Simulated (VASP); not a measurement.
# GaAs (Imm2) in VASP: notebook

GaAs is run at these levels: PBE; tasks: single point.

Everything below comes from runs of VASP 6.6.1. Logs are shortened: lines on timing, memory, paths and dates and some standing lists are left out, and cuts for length are marked.

## (1) The cell of the first run

It takes space group Imm2 (No. 44, orthorhombic). Conventional cell: a = 3.972 Å, b = 4.180 Å, c = 5.912 Å, α = 90.00°, β = 90.00°, γ = 90.00°. Within 3.3 Å of Ga (site symmetry mm2) lie 4 As at 2.48 to 2.56 Å. Within 3.3 Å of As (site symmetry mm2) lie 4 Ga at 2.48 to 2.56 Å.

## (2) Single point, PBE

File INCAR:

```
SYSTEM = GaAs
PREC = Accurate ; ENCUT = 500
EDIFF = 1E-6 ; ISMEAR = 0
SIGMA = 0.1 ; LREAL = .FALSE.
LASPH = .TRUE. ; NELM = 120
ALGO = Normal ; ISIF = 2
LWAVE = .FALSE. ; LCHARG = .FALSE.
GGA = PE ; NBANDS = 26
GGA_COMPAT = .FALSE.
```

File KPOINTS:

```
Automatic mesh
0
G
  4 4 4
  0 0 0
```

File POSCAR:

```
GaAs
1.0
    4.1802144461      0.0000000000      0.0000000000
    0.0000000000      5.9117160360      0.0000000000
    0.0000000000      0.0000000000      3.9715527942
Ga As
2 2
Direct
    0.0000000000      0.0000000000      0.0000000000
    0.5000000000      0.5000000000      0.4999881000
    0.5000000000      0.2500000000      0.0000000000
    0.0000000000      0.7500000000      0.4999881000
```

Potentials or basis: VASP PAW PBE potentials, release 64 (Ga_d, As).

Started as:

```console
> cat potpaw_PBE.64/Ga_d/POTCAR potpaw_PBE.64/As/POTCAR > POTCAR
> mpirun -np 1 vasp_std > vasp.out
```

OUTCAR:

```text
SYSTEM = GaAs
   PREC = Accurate
   ENCUT = 500
   EDIFF = 1E-6
   ISMEAR = 0
   LREAL = .FALSE.
   LASPH = .TRUE.
   NELM = 120
   ISIF = 2
   GGA = PE

 ion  position               nearest neighbor table
   1  0.000  0.000  0.000-   4 2.48   4 2.48   3 2.56   3 2.56
   2  0.500  0.500  0.500-   3 2.48   3 2.48   4 2.56   4 2.56
   3  0.500  0.250  0.000-   2 2.48   2 2.48   1 2.56   1 2.56
   4  0.000  0.750  0.500-   1 2.48   1 2.48   2 2.56   2 2.56

  LATTYP: Found a simple orthorhombic cell.
 ALAT       =     3.9715527942
 B/A-ratio  =     1.0525390603
 C/A-ratio  =     1.4885150324

  Lattice vectors:

 A1 = (   0.0000000000,   0.0000000000,   3.9715527942)
 A2 = (   4.1802144461,   0.0000000000,   0.0000000000)
 A3 = (   0.0000000000,   5.9117160360,   0.0000000000)

Analysis of symmetry for initial positions (statically):
=====================================================================
 Subroutine PRICEL returns:
 Original cell was already a primitive cell.

 Routine SETGRP: Setting up the symmetry group for a
 simple orthorhombic supercell.

 Subroutine GETGRP returns: Found  4 space group operations
 (whereof  2 operations were pure point group operations)
 out of a pool of  8 trial point group operations.

The static configuration has the point symmetry C_1h.
 The point group associated with its full space group is C_2v.

Analysis of symmetry for dynamics (positions and initial velocities):
=====================================================================
 Subroutine PRICEL returns:
 Original cell was already a primitive cell.

 Routine SETGRP: Setting up the symmetry group for a
 simple orthorhombic supercell.

 Subroutine GETGRP returns: Found  4 space group operations
 (whereof  2 operations were pure point group operations)
 out of a pool of  8 trial point group operations.

The dynamic configuration has the point symmetry C_1h.
 The point group associated with its full space group is C_2v.

 Subroutine INISYM returns: Found  4 space group operations
 (whereof  2 operations are pure point group operations),
 and found     1 'primitive' translations

----------------------------------------------------------------------------------------

                                     Primitive cell

  volume of cell :      98.1460

  direct lattice vectors                    reciprocal lattice vectors
     4.180214446  0.000000000  0.000000000     0.239222177  0.000000000  0.000000000
     0.000000000  5.911716036  0.000000000     0.000000000  0.169155621  0.000000000
     0.000000000  0.000000000  3.971552794     0.000000000  0.000000000  0.251790685

[... 90 lines left out ...]
   NSW    =      0    number of steps for IOM
   IBRION =     -1    ionic relax: 0-MD 1-quasi-New 2-CG
   NFREE  =      0    steps in history (QN), initial steepest desc. (CG)
   ISIF   =      2    stress and relaxation
   ISYM   =      2    0-nonsym 1-usesym 2-fastsym
   POTIM  = 0.5000    time-step for ionic-motion
   TEBEG  =    0.0;   TEEND  =   0.0 temperature during run
   PSTRESS=    0.0 pullay stress
   NELECT =      36.0000    total number of electrons
   NUPDOWN=      -1.0000    fix difference up-down
   EMIN   =  10.00;   EMAX   =-10.00  energy-range for DOS
   EFERMI =   0.00;   METHOD = LEGACY
   ISMEAR =     0;   SIGMA  =   0.10  broadening in eV -4-tet -1-fermi 0-gaus
   EFERMI_NEDOS =   21; number of points for ismear=-14 and -15
   IALGO  =     38    algorithm
   IMIX   =      4    mixing-type and parameters
     AMIX     =   0.40;   BMIX     =  1.00
     AMIX_MAG =   1.60;   BMIX_MAG =  1.00
  volume/ion in A,a.u.               =      24.54       165.58
  Fermi-wavevector in a.u.,A,eV,Ry     =   1.171885  2.214541 18.685064  1.373313
  Thomas-Fermi vector in A             =   2.308322
   LORBIT       =      0    0 simple, 1 ext, 2 COOP (PROOUT), +10 PAW based schemes
   GGA     = PE    functional components
   LHFCALC =     F    Hartree Fock is set to
   AEXX    =    0.0000 exact exchange contribution
   IVDW    =     0    specifies the selected vdW correction
   LEPSILON=     F    determine dielectric tensor
   LRPA    =     F    only Hartree local field effects (RPA)
 non-spin polarized calculation
 Gauss-broadening in eV      SIGMA  =   0.10
  energy-cutoff  :      500.00
  volume of cell :       98.15
 maximum number of plane-waves:      2514
   NGX = 15   NGY = 21   NGZ = 15

 number of electron      35.9999967 magnetization

 Free energy of the ion-electron system (eV)
  ---------------------------------------------------
  ext. energy  EPLUGINS =         0.00000000
  ---------------------------------------------------
  free energy    TOTEN  =       -16.34967861 eV

  energy without entropy =      -16.34806874  energy(sigma->0) =      -16.34887367

 E-fermi :   3.2817     XC(G=0):  -9.2122

 val. band max:        3.2056428239   @ k =   0.0000   0.0000   0.0000
 cond. band min:       3.3308853962   @ k =   0.0000   0.0000   0.0000
 fundamental gap:      0.1252425722
 Fermi energy:         3.2817132100

 k-point     1 :       0.0000    0.0000    0.0000
  band No.  band energies     occupation
      1     -11.5705      2.00000
      2     -11.4928      2.00000
      3     -11.4927      2.00000
      4     -11.4868      2.00000
      5     -11.4598      2.00000
      6     -11.4490      2.00000
[... 685 lines left out ...]
     25      10.9121      0.00000
     26      10.9121      0.00000

 [... further k-points ...]

------------------------ aborting loop because EDIFF is reached ----------------------------------------

  FORCE on cell =-STRESS in cart. coord.  units (eV):
  Direction    XX          YY          ZZ          XY          YZ          ZX
  --------------------------------------------------------------------------------------
  -------------------------------------------------------------------------------------
  Total       -2.1558266     -1.7998738      1.5794190      0.0000000      0.0000000      0.0000000
  in kB      -35.1926477    -29.3819192     25.7831196      0.0000000      0.0000000      0.0000000
  external PRESSURE =     -12.9304824 kB  Pullay stress =       0.0000000 kB

 VOLUME and BASIS-vectors are now :
 -----------------------------------------------------------------------------
  energy-cutoff  :      500.00
  volume of cell :       98.15
      direct lattice vectors                 reciprocal lattice vectors
     4.180214446  0.000000000  0.000000000     0.239222177  0.000000000  0.000000000
     0.000000000  5.911716036  0.000000000     0.000000000  0.169155621  0.000000000
     0.000000000  0.000000000  3.971552794     0.000000000  0.000000000  0.251790685

 POSITION                                       TOTAL-FORCE (eV/Angst)
 -----------------------------------------------------------------------------------
      0.00000      0.00000      0.00000         0.000000      0.291130     -0.000334
      2.09011      2.95586      1.98573         0.000000      0.291130      0.000334
      2.09011      1.47793      0.00000         0.000000     -0.291130     -0.000386
      0.00000      4.43379      1.98573         0.000000     -0.291130      0.000386
 -----------------------------------------------------------------------------------
    total drift:                                0.000000      0.000224      0.000001

  FREE ENERGIE OF THE ION-ELECTRON SYSTEM (eV)
  ---------------------------------------------------
  free  energy   TOTEN  =       -16.3496786064 eV

  energy  without entropy=      -16.3480687385  energy(sigma->0) =      -16.34887367
```

stdout:

```text
POSCAR found type information on POSCAR GaAs
 POSCAR found :  2 types and       4 ions
 scaLAPACK will be used
 LDA part: xc-table for (Slater+PW92), standard interpolation
 POSCAR, INCAR and KPOINTS ok, starting setup
 FFT: planning ... GRIDC
 FFT: planning ... GRID_SOFT
 FFT: planning ... GRID
 WAVECAR not read
 entering main loop
```

It took 87 s on 1 thread of Intel Xeon 8259CL, shared host; peak memory 0.22 GiB.

Results:

```yaml
Free_energy: -16.3497 eV
Pressure: -1.3 GPa
Largest_force: 0.291 eV/Å
Band_gap_on_the_k_mesh: 0.13 eV
```

Forces in eV/Å, atoms in the order of the input:
```
Ga   0.000  0.291  0.000
Ga   0.000  0.291  0.000
As   0.000 -0.291  0.000
As   0.000 -0.291  0.000
```

Levels at points of the mesh, in eV from the valence-band top:
| k point | band 14 | band 15 | band 16 | band 17 | band 18 | band 19 | band 20 | band 21 | band 22 | band 23 |
| --- | --- | --- | --- | --- | --- | --- | --- | --- | --- | --- |
| (0.00, 0.00, 0.00) | -2.51 | -2.07 | -0.24 | -0.02 | 0.00 | 0.13 | 1.49 | 2.07 | 3.35 | 3.79 |
| (0.50, 0.00, 0.00) | -5.35 | -3.13 | -3.13 | -0.87 | -0.87 | 2.89 | 2.89 | 5.31 | 5.31 | 5.71 |
| (0.00, 0.50, 0.00) | -4.14 | -1.60 | -1.60 | -1.23 | -1.23 | 2.12 | 2.12 | 3.06 | 3.06 | 6.16 |
| (0.50, 0.50, 0.00) | -6.18 | -1.02 | -1.02 | -0.82 | -0.82 | 0.91 | 0.91 | 4.46 | 4.46 | 4.95 |
| (0.00, 0.00, 0.50) | -5.54 | -3.06 | -3.06 | -1.07 | -1.07 | 2.37 | 2.37 | 5.24 | 5.24 | 5.24 |
| (0.50, 0.00, 0.50) | -6.41 | -2.45 | -2.45 | -2.45 | -2.45 | 1.56 | 1.56 | 1.60 | 1.60 | 9.31 |
| (0.00, 0.50, 0.50) | -6.26 | -1.23 | -1.23 | -1.01 | -1.01 | 0.61 | 0.61 | 4.41 | 4.41 | 4.61 |
| (0.50, 0.50, 0.50) | -6.27 | -3.16 | -3.16 | -2.98 | -2.98 | 4.04 | 4.04 | 4.52 | 4.52 | 4.93 |

Caveat: the stress differs along the axes, from -4 to 3 GPa; semilocal functionals underestimate gaps, and a narrow one can read as zero.

## (3) Single point, PBE

File INCAR:

```
SYSTEM = GaAs
PREC = Accurate
ENCUT = 500
EDIFF = 1E-6
ISMEAR = 0
SIGMA = 0.01
LREAL = .FALSE.
LASPH = .TRUE.
NELM = 120
ALGO = Normal
ISIF = 2
LWAVE = .FALSE.
LCHARG = .FALSE.
GGA = PE
NBANDS = 26
GGA_COMPAT = .FALSE.
```

File KPOINTS:

```
regular mesh
0
G
  8 6 10
  0 0 0
```

POSCAR is that of step 2.

Potentials or basis: VASP PAW PBE potentials, release 64 (Ga_d, As).

Started as:

```console
> cat potpaw_PBE.64/Ga_d/POTCAR potpaw_PBE.64/As/POTCAR > POTCAR
> mpirun -np 1 vasp_std > vasp.out
```

Run time: 6.2 min. Hardware: 1 thread of Intel Xeon 8259CL, shared host; peak memory 0.37 GiB.

Results (log left out):

```
Free energy            : -16.4774 eV
Pressure               : -1.6 GPa
Largest force          : 0.269 eV/Å
Band gap on the k mesh : 0.06 eV
```

Forces in eV/Å, atoms in the order of the input:
```
Ga   0.000  0.269  0.000
Ga   0.000  0.269  0.000
As   0.000 -0.269  0.000
As   0.000 -0.269  0.000
```

Stress tensor (GPa, compression positive):
```
-4.13  0.00  0.00
 0.00 -2.65  0.00
 0.00  0.00  2.04
```

Levels at points of the mesh, in eV from the valence-band top:
| k point | band 16 | band 17 | band 18 | band 19 | band 20 | band 21 |
| --- | --- | --- | --- | --- | --- | --- |
| (0.00, 0.00, 0.00) | -0.31 | -0.09 | -0.07 | 0.06 | 1.42 | 2.00 |
| (0.50, 0.00, 0.00) | -3.19 | -0.94 | -0.94 | 2.83 | 2.83 | 5.24 |
| (0.00, 0.50, 0.00) | -1.68 | -1.30 | -1.30 | 2.05 | 2.05 | 3.00 |
| (0.50, 0.50, 0.00) | -1.09 | -0.89 | -0.89 | 0.85 | 0.85 | 4.40 |
| (0.00, 0.00, 0.50) | -3.13 | -1.14 | -1.14 | 2.30 | 2.30 | 5.17 |
| (0.50, 0.00, 0.50) | -2.52 | -2.51 | -2.51 | 1.49 | 1.49 | 1.54 |
| (0.00, 0.50, 0.50) | -1.30 | -1.08 | -1.08 | 0.54 | 0.54 | 4.35 |
| (0.50, 0.50, 0.50) | -3.23 | -3.04 | -3.04 | 3.97 | 3.97 | 4.46 |

Caveat: the stress differs along the axes, from -4 to 2 GPa; semilocal functionals underestimate gaps, and a narrow one can read as zero. A k mesh can miss the band edges.
